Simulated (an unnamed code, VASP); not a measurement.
Two plane-wave programs on ScB2P3

```
Sc B P
1.0
     2.32524    1.34248    4.65920
    -2.32524    1.34248    4.65920
     0.00000   -2.68496    4.65920
Sc B P
1 2 3
Direct
  0.50000 0.50000 0.50000
  0.21432 0.21432 0.21432
  0.78568 0.78568 0.78568
  0.50000 0.00000 0.50000
  0.00000 0.50000 0.50000
  0.50000 0.50000 0.00000
```

Change from the starting cell: species swapped into the Y2CoRu3 type (R-3m, No. 166).

Alike in both runs: functional PBE; k mesh 12 × 12 × 12; occupations gaussian, width 0.1 eV; no spin polarisation.

The unnamed code relaxed the structure, and its values are those at the end. VASP's run is a single point on that final structure, the one shown.

|  | VASP | unnamed code |
| --- | --- | --- |
| version | VASP 6.6.1 | unnamed code |
| potentials or method | VASP PAW PBE potentials, release 64 (Sc_sv, B, P) | scalar-relativistic, plane waves, PAW |
| plane-wave cutoff (eV) | 520 | 420 |
| valence electrons in the cell | 32 | 32 |

```tsv
	VASP	unnamed code	unnamed code less VASP
gap on the k mesh at the Fermi level (eV)	none	none	-
pressure (GPa)	-0.1	0.0	+0.10
rms of the force components (eV/Å)	0.004	0.000	-0.0036
```

A gap of «none» marks a metal or a gap that the smearing closes.

Run times:

- unnamed code: 261 s of wall time on 1 thread of an Intel Xeon at 2.5 GHz (Skylake/Cascade Lake), started by `dft run input.yaml --threads 1 --pin off --max-ram 2560MiB --backend cpu --events-out ev --progress --plain --runs-dir out`.

Each time is that of a single run on a host shared with other jobs, which can slow it. The unnamed code's time covers its whole relaxation, of 5 steps. The unnamed code was a development build.
